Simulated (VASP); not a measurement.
A run of VASP 6.6.1:

File INCAR:

```
PREC     = Accurate       # precision mode
ENCUT    = 500            # plane-wave cutoff, eV
EDIFF    = 1E-6           # SCF threshold, eV
ISMEAR   = 0              # smearing method
SIGMA    = 0.1            # smearing width, eV
LREAL    = False          # projectors in reciprocal space
LASPH    = True           # aspherical terms in the spheres
NELM     = 120            # most SCF steps
ALGO     = Normal         # electronic algorithm
ISIF     = 2              # what is computed and relaxed
LWAVE    = False          # write WAVECAR
LCHARG   = True           # write CHGCAR
GGA      = PE             # functional
LELF     = True           # ELF
LVHAR    = True         
NBANDS   = 30             # bands
GGA_COMPAT= False
```

The input KPOINTS:

```
regular mesh
0
Gamma
  12 12 6
```

POSCAR

```
KCd2P2
1.0
    4.3588618671      0.0000000000      0.0000000000
   -2.1794309335      3.7748851085      0.0000000000
    0.0000000000      0.0000000000      8.0069019697
K Cd P
1 2 2
Direct
    0.0000000000      0.0000000000      0.0000000000
    0.3333333333      0.6666666667      0.6284386995
    0.6666666667      0.3333333333      0.3715613005
    0.3333333333      0.6666666667      0.2826990127
    0.6666666667      0.3333333333      0.7173009873
```

Potentials or basis: VASP PAW PBE potentials, release 64 (K_sv, Cd, P).

Launch:

```bash
$ cat potpaw_PBE.64/K_sv/POTCAR potpaw_PBE.64/Cd/POTCAR potpaw_PBE.64/P/POTCAR > POTCAR
$ mpirun -np 1 vasp_std > vasp.out
```

Hardware: 1 thread of AMD EPYC 7R43 64-Core Processor (Zen 3), on a shared host.

**Question.** How long does it take, and how much memory?

**Answer.** Run time: 8 min on 1 thread of AMD EPYC 7R43 64-Core Processor (Zen 3) (shared host), peak memory 0.43 GiB. Counts: scf iterations 14, k points 100.
